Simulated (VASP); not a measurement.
# Al2O3 (R-3c) in VASP: electric field gradients with PBE

Aim: the electric field gradients of Al2O3 with PBE.

Program: VASP 6.6.1. These are calculated values, not measurements. Logs are shortened: lines on timing, memory, paths and dates and some standing lists are left out, and cuts for length are marked.

### Step 1. The cell of the first run

The structure is trigonal, space group R-3c (No. 167). The conventional cell has a = 4.760 Å, b = 4.760 Å, c = 12.996 Å, α = 90.00°, β = 90.00°, γ = 120.00°. Within 2.5 Å of Al (site symmetry 3) lie 6 O at 1.86 to 1.97 Å. Within 2.9 Å of O (site symmetry 2) lie 4 Al at 1.86 to 1.97 Å and 12 O at 2.53 to 2.87 Å.

### Step 2. Electric field gradients, PBE

Contents of INCAR:

```
SYSTEM = Al2O3
ALGO = Normal
EDIFF = 1E-8
ENCUT = 520
GGA = PE
GGA_COMPAT = .False.
ISIF = 2
ISMEAR = -4
LASPH = .True.
LCHARG = .False.
LEFG = .True.
LREAL = .False.
LWAVE = .False.
NBANDS = 35
NELM = 120
PREC = Accurate
SIGMA = 0.1
```

Contents of KPOINTS:

```
k-points
0
Gamma
  5 5 5
  0 0 0
```

Contents of POSCAR:

```
Al2O3
1.0
    2.3802500000      1.3742379782      4.3318666667
   -2.3802500000      1.3742379782      4.3318666667
    0.0000000000     -2.7484759565      4.3318666667
Al O
4 6
Direct
    0.3520818657      0.3520818657      0.3520818657
    0.1479181343      0.1479181343      0.1479181343
    0.6479181343      0.6479181343      0.6479181343
    0.8520818657      0.8520818657      0.8520818657
    0.5564631077      0.9435368923      0.2500000000
    0.2500000000      0.5564631077      0.9435368923
    0.9435368923      0.2500000000      0.5564631077
    0.4435368923      0.0564631077      0.7500000000
    0.7500000000      0.4435368923      0.0564631077
    0.0564631077      0.7500000000      0.4435368923
```

Potentials or basis: VASP PAW PBE potentials, release 64 (Al, O).

The run is started by

```console
cat potpaw_PBE.64/Al/POTCAR potpaw_PBE.64/O/POTCAR > POTCAR
mpirun -np 1 vasp_std > vasp.out
```

OUTCAR:

```text
SYSTEM = Al2O3
   EDIFF = 1E-8
   ENCUT = 520
   GGA = PE
   ISIF = 2
   ISMEAR = -4
   LASPH = .True.
   LREAL = .False.
   NELM = 120
   PREC = Accurate

 ion  position               nearest neighbor table
   1  0.352  0.352  0.352-   9 1.86  10 1.86   8 1.86   7 1.97   5 1.97   6 1.97   2 2.65   3 2.79
                             3 2.79   3 2.79   2 3.22   2 3.22   2 3.22
   2  0.148  0.148  0.148-  10 1.86   9 1.86   8 1.86   6 1.97   5 1.97   7 1.97   1 2.65   4 2.79
                             4 2.79   4 2.79   1 3.22   1 3.22   1 3.22
   3  0.648  0.648  0.648-   6 1.86   7 1.86   5 1.86  10 1.97   8 1.97   9 1.97   4 2.65   1 2.79
                             1 2.79   1 2.79   4 3.22   4 3.22   4 3.22
   4  0.852  0.852  0.852-   7 1.86   6 1.86   5 1.86   9 1.97   8 1.97  10 1.97   3 2.65   2 2.79
                             2 2.79   2 2.79   3 3.22   3 3.22   3 3.22
   5  0.556  0.944  0.250-   3 1.86   4 1.86   1 1.97   2 1.97
   6  0.250  0.556  0.944-   3 1.86   4 1.86   2 1.97   1 1.97
   7  0.944  0.250  0.556-   4 1.86   3 1.86   1 1.97   2 1.97
   8  0.444  0.056  0.750-   1 1.86   2 1.86   3 1.97   4 1.97
   9  0.750  0.444  0.056-   1 1.86   2 1.86   4 1.97   3 1.97
  10  0.056  0.750  0.444-   2 1.86   1 1.86   3 1.97   4 1.97

  LATTYP: Found a trigonal (rhomboedric) cell.
 ALAT       =     5.1302230849
 COS(alpha) =     0.5694707703

  Lattice vectors:

 A1 = (   2.3802500000,   1.3742379782,   4.3318666667)
 A2 = (  -2.3802500000,   1.3742379782,   4.3318666667)
 A3 = (   0.0000000000,  -2.7484759565,   4.3318666667)

Analysis of symmetry for initial positions (statically):
=====================================================================
 Subroutine PRICEL returns:
 Original cell was already a primitive cell.

 Routine SETGRP: Setting up the symmetry group for a
 trigonal (rhombohedral) supercell.

 Subroutine GETGRP returns: Found 12 space group operations
 (whereof  6 operations were pure point group operations)
 out of a pool of 12 trial point group operations.

The static configuration has the point symmetry S_6 .
 The point group associated with its full space group is D_3d.

Analysis of symmetry for dynamics (positions and initial velocities):
=====================================================================
 Subroutine PRICEL returns:
 Original cell was already a primitive cell.

 Routine SETGRP: Setting up the symmetry group for a
 trigonal (rhombohedral) supercell.

 Subroutine GETGRP returns: Found 12 space group operations
 (whereof  6 operations were pure point group operations)
 out of a pool of 12 trial point group operations.

The dynamic configuration has the point symmetry S_6 .
 The point group associated with its full space group is D_3d.

 Subroutine INISYM returns: Found 12 space group operations
 (whereof  6 operations are pure point group operations),
 and found     1 'primitive' translations

----------------------------------------------------------------------------------------

                                     Primitive cell

  volume of cell :      85.0180

  direct lattice vectors                    reciprocal lattice vectors
     2.380250000  1.374237978  4.331866667     0.210061968  0.121279334  0.076949121
    -2.380250000  1.374237978  4.331866667    -0.210061968  0.121279334  0.076949121
     0.000000000 -2.748475957  4.331866667     0.000000000 -0.242558668  0.076949121

  length of vectors
     5.130223085  5.130223085  5.130223085     0.254471756  0.254471756  0.254471756

  position of ions in fractional coordinates (direct lattice)
     0.352081866  0.352081866  0.352081866
     0.147918134  0.147918134  0.147918134
     0.647918134  0.647918134  0.647918134
     0.852081866  0.852081866  0.852081866
     0.556463108  0.943536892  0.250000000
     0.250000000  0.556463108  0.943536892
     0.943536892  0.250000000  0.556463108
     0.443536892  0.056463108  0.750000000
     0.750000000  0.443536892  0.056463108
     0.056463108  0.750000000  0.443536892

  ion indices of the primitive-cell ions
   primitive index   ion index
                 1           1
                 2           2
                 3           3
                 4           4
                 5           5
                 6           6
                 7           7
                 8           8
                 9           9
                10          10

----------------------------------------------------------------------------------------

 KPOINTS: k-points

Automatic generation of k-mesh.
 Grid dimensions read from file:
 generate k-points for:    5    5    5

 Generating k-lattice:

  Cartesian coordinates                     Fractional coordinates (reciprocal lattice)
[... 49 lines left out ...]
   ICHARG =      2    charge: 1-file 2-atom 10-const
   ISPIN  =      1    spin polarized calculation?
   LNONCOLLINEAR =      F non collinear calculations
   LSORBIT =      F    spin-orbit coupling
   LASPH  =      T    aspherical Exc in radial PAW
   ENCUT  =  520.0 eV  38.22 Ry    6.18 a.u.   9.54  9.54  9.54*2*pi/ulx,y,z
   NELM   =    120;   NELMIN=  2; NELMDL= -5     # of ELM steps
   EDIFF  = 0.1E-07   stopping-criterion for ELM
   LREAL  =      F    real-space projection
   EDIFFG = 0.1E-06   stopping-criterion for IOM
   NSW    =      0    number of steps for IOM
   IBRION =     -1    ionic relax: 0-MD 1-quasi-New 2-CG
   NFREE  =      0    steps in history (QN), initial steepest desc. (CG)
   ISIF   =      2    stress and relaxation
   ISYM   =      2    0-nonsym 1-usesym 2-fastsym
   POTIM  = 0.5000    time-step for ionic-motion
   TEBEG  =    0.0;   TEEND  =   0.0 temperature during run
   PSTRESS=    0.0 pullay stress
   NELECT =      48.0000    total number of electrons
   NUPDOWN=      -1.0000    fix difference up-down
   EMIN   =  10.00;   EMAX   =-10.00  energy-range for DOS
   EFERMI =   0.00;   METHOD = LEGACY
   ISMEAR =    -4;   SIGMA  =   0.10  broadening in eV -4-tet -1-fermi 0-gaus
   EFERMI_NEDOS =   21; number of points for ismear=-14 and -15
   IALGO  =     38    algorithm
   IMIX   =      4    mixing-type and parameters
     AMIX     =   0.40;   BMIX     =  1.00
     AMIX_MAG =   1.60;   BMIX_MAG =  1.00
  volume/ion in A,a.u.               =       8.50        57.37
  Fermi-wavevector in a.u.,A,eV,Ry     =   1.353064  2.556920 24.909299  1.830782
  Thomas-Fermi vector in A             =   2.480350
   LORBIT       =      0    0 simple, 1 ext, 2 COOP (PROOUT), +10 PAW based schemes
   GGA     = PE    functional components
   LHFCALC =     F    Hartree Fock is set to
   AEXX    =    0.0000 exact exchange contribution
   IVDW    =     0    specifies the selected vdW correction
   LEPSILON=     F    determine dielectric tensor
   LRPA    =     F    only Hartree local field effects (RPA)
 non-spin polarized calculation
 Fermi weights with tetrahedron method witout Bloechl corrections
  energy-cutoff  :      520.00
  volume of cell :       85.02
 maximum number of plane-waves:      2304
 NGX is ok and might be reduce to    40

 number of electron      48.0000013 magnetization

 Free energy of the ion-electron system (eV)
  ---------------------------------------------------
  ext. energy  EPLUGINS =         0.00000000
  ---------------------------------------------------
  free energy    TOTEN  =       -74.75253884 eV

  energy without entropy =      -74.75253884  energy(sigma->0) =      -74.75253884

 E-fermi :   6.2267     XC(G=0): -11.6852

 val. band max:        6.1377091608   @ k =   0.0000   0.0000   0.0000
 cond. band min:      12.3584211992   @ k =   0.0000   0.0000   0.0000
 fundamental gap:      6.2207120384
 Fermi energy:         6.2266974483

 k-point     1 :       0.0000    0.0000    0.0000
  band No.  band energies     occupation
      1     -13.1049      2.00000
      2     -10.7712      2.00000
      3     -10.4910      2.00000
      4     -10.4910      2.00000
      5     -10.1746      2.00000
      6     -10.1746      2.00000
[... 711 lines left out ...]
     34      19.3368      0.00000
     35      20.3033      0.00000

------------------------ aborting loop because EDIFF is reached ----------------------------------------

  FORCE on cell =-STRESS in cart. coord.  units (eV):
  Direction    XX          YY          ZZ          XY          YZ          ZX
  --------------------------------------------------------------------------------------
  -------------------------------------------------------------------------------------
  Total        3.9257775      3.9257775      3.6167173      0.0000000     -0.0000000      0.0000000
  in kB       73.9818876     73.9818876     68.1576009      0.0000000     -0.0000000      0.0000000
  external PRESSURE =      72.0404587 kB  Pullay stress =       0.0000000 kB

 VOLUME and BASIS-vectors are now :
 -----------------------------------------------------------------------------
  energy-cutoff  :      520.00
  volume of cell :       85.02
      direct lattice vectors                 reciprocal lattice vectors
     2.380250000  1.374237978  4.331866667     0.210061968  0.121279334  0.076949121
    -2.380250000  1.374237978  4.331866667    -0.210061968  0.121279334  0.076949121
     0.000000000 -2.748475957  4.331866667     0.000000000 -0.242558668  0.076949121

 POSITION                                       TOTAL-FORCE (eV/Angst)
 -----------------------------------------------------------------------------------
      0.00000     -0.00000      4.57552         0.000000      0.000000     -0.004460
      0.00000     -0.00000      1.92228         0.000000     -0.000000      0.004460
      0.00000     -0.00000      8.42008         0.000000     -0.000000      0.004460
      0.00000     -0.00000     11.07332         0.000000      0.000000     -0.004460
     -0.92133      1.37424      7.58077         0.001296      0.000000     -0.000000
     -0.72946     -1.48502      7.58077        -0.000648      0.001123     -0.000000
      1.65079      0.11078      7.58077        -0.000648     -0.001123     -0.000000
      0.92133     -1.37424      5.41483        -0.001296     -0.000000     -0.000000
      0.72946      1.48502      5.41483         0.000648     -0.001123     -0.000000
     -1.65079     -0.11078      5.41483         0.000648      0.001123     -0.000000
 -----------------------------------------------------------------------------------
    total drift:                                0.000000     -0.000000      0.000000

  FREE ENERGIE OF THE ION-ELECTRON SYSTEM (eV)
  ---------------------------------------------------
  free  energy   TOTEN  =       -74.7525388403 eV

  energy  without entropy=      -74.7525388403  energy(sigma->0) =      -74.75253884

 Electric field gradients (V/A^2)
---------------------------------------------------------------------
 ion       V_xx      V_yy      V_zz      V_xy      V_xz      V_yz
---------------------------------------------------------------------
   1      -3.091    -3.091     6.182     0.000     0.000     0.000
   2      -3.091    -3.091     6.182    -0.000    -0.000     0.000
   3      -3.091    -3.091     6.182     0.000     0.000     0.000
   4      -3.091    -3.091     6.182    -0.000    -0.000     0.000
   5       9.391    -6.174    -3.217     0.000     0.000   -32.968
   6      -2.283     5.500    -3.217    -6.740    28.551    16.484
   7      -2.283     5.500    -3.217     6.740   -28.551    16.484
   8       9.391    -6.174    -3.217     0.000    -0.000   -32.968
   9      -2.283     5.500    -3.217    -6.740    28.551    16.484
  10      -2.283     5.500    -3.217     6.740   -28.551    16.484
---------------------------------------------------------------------

 Electric field gradients after diagonalization (V/A^2)
 (convention: |V_zz| > |V_xx| > |V_yy|)
----------------------------------------------------------------------
 ion       V_xx      V_yy      V_zz     asymmetry (V_yy - V_xx)/ V_zz
----------------------------------------------------------------------
   1      -3.091    -3.091     6.182       0.000
   2      -3.091    -3.091     6.182       0.000
   3      -3.091    -3.091     6.182       0.000
   4      -3.091    -3.091     6.182       0.000
   5      28.306     9.391   -37.697       0.502
   6      28.306     9.391   -37.697       0.502
   7      28.306     9.391   -37.697       0.502
   8      28.306     9.391   -37.697       0.502
   9      28.306     9.391   -37.697       0.502
  10      28.306     9.391   -37.697       0.502
----------------------------------------------------------------------

           NMR quadrupolar parameters

 Cq : quadrupolar parameter    Cq=e*Q*V_zz/h
 eta: asymmetry parameters     (V_yy - V_xx)/ V_zz
 Q  : nuclear electric quadrupole moment in mb (millibarn)
----------------------------------------------------------------------
 ion       Cq(MHz)       eta       Q (mb)
----------------------------------------------------------------------
   1       0.015       0.000       1.000
   2       0.015       0.000       1.000
   3       0.015       0.000       1.000
   4       0.015       0.000       1.000
   5      -0.091       0.502       1.000
   6      -0.091       0.502       1.000
   7      -0.091       0.502       1.000
   8      -0.091       0.502       1.000
   9      -0.091       0.502       1.000
  10      -0.091       0.502       1.000
----------------------------------------------------------------------
```

Run time: 1.8 min. Hardware: 1 thread of Intel Xeon 8481C, shared host; peak memory 0.25 GiB.

Results:

```
Free energy                             : -74.7525 eV
Pressure                                : 7.2 GPa
Largest force                           : 0.004 eV/Å
Band gap on the k mesh                  : 6.22 eV
Largest electric field gradient by atom : Al +6.2; O -37.7 V/Å²
```

Forces on the atoms (eV/Å):
```
Al   0.000  0.000 -0.004
Al   0.000  0.000  0.004
Al   0.000  0.000  0.004
Al   0.000  0.000 -0.004
O    0.001  0.000  0.000
O   -0.001  0.001  0.000
O   -0.001 -0.001  0.000
O   -0.001  0.000  0.000
O    0.001 -0.001  0.000
O    0.001  0.001  0.000
```

Stress tensor (GPa, compression positive):
```
7.40 0.00 0.00
0.00 7.40 0.00
0.00 0.00 6.82
```

Levels at points of the mesh, in eV from the valence-band top:
```tsv
k point	band 22	band 23	band 24	band 25	band 26	band 27
(0.00, 0.00, 0.00)	-0.04	-0.04	0.00	6.22	9.14	10.74
```

Electric field gradients, principal values (V/Å²):
| atom | least | middle | greatest (by size) |
| --- | --- | --- | --- |
| 1 Al | -3.091 | -3.091 | 6.182 |
| 2 Al | -3.091 | -3.091 | 6.182 |
| 3 Al | -3.091 | -3.091 | 6.182 |
| 4 Al | -3.091 | -3.091 | 6.182 |
| 5 O | 9.391 | 28.306 | -37.697 |
| 6 O | 9.391 | 28.306 | -37.697 |
| 7 O | 9.391 | 28.306 | -37.697 |
| 8 O | 9.391 | 28.306 | -37.697 |
| 9 O | 9.391 | 28.306 | -37.697 |
| 10 O | 9.391 | 28.306 | -37.697 |

Caveat: the cell stands under pressure; without QUAD_EFG the Cq values of the log hold for a quadrupole moment of 1 mb, not for the nuclei.
